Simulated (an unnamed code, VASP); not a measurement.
# Two plane-wave programs on Ca4BeBi

```
Ca Be Bi
1.0
     0.00000    4.65994    4.65994
     4.65994    0.00000    4.65994
     4.65994    4.65994    0.00000
Ca Be Bi
4 1 1
Direct
  0.37563 0.87310 0.37563
  0.37563 0.37563 0.87310
  0.37563 0.37563 0.37563
  0.87310 0.37563 0.37563
  0.00000 0.00000 0.00000
  0.75000 0.75000 0.75000
```

Alike in both runs: functional PBE; k mesh 4 × 4 × 4; occupations gaussian, width 0.1 eV; no spin polarisation.

The unnamed code relaxed the structure, and its values are those at the end. VASP's run is a single point on that final structure, the one shown.

```csv
,VASP,unnamed code
version,VASP 6.6.1,unnamed code
potentials or method,"VASP PAW PBE potentials, release 64 (Ca_sv, Be, Bi_d)","scalar-relativistic, plane waves, PAW"
plane-wave cutoff (eV),520,420
valence electrons in the cell,57,57
```

|  | VASP | unnamed code | unnamed code less VASP |
| --- | --- | --- | --- |
| gap on the k mesh at the Fermi level (eV) | none | none | - |
| pressure (GPa) | 0.2 | 0.2 | 0.00 |
| rms of the force components (eV/Å) | 0.006 | 0.006 | -0.0007 |

A gap of «none» marks a metal or a gap that the smearing closes.

Spin-orbit coupling is off throughout.

Time and hardware:

- unnamed code: 22 s of wall time on 1 thread of an Arm Neoverse V2, started by `dft run input.yaml --threads 1 --pin off --max-ram 2560MiB --backend cpu --events-out ev --progress --plain --runs-dir out`.

Each run was timed once on a shared host, so it is rough. The unnamed code's time covers its whole relaxation, of 6 steps. The unnamed code was a development build.
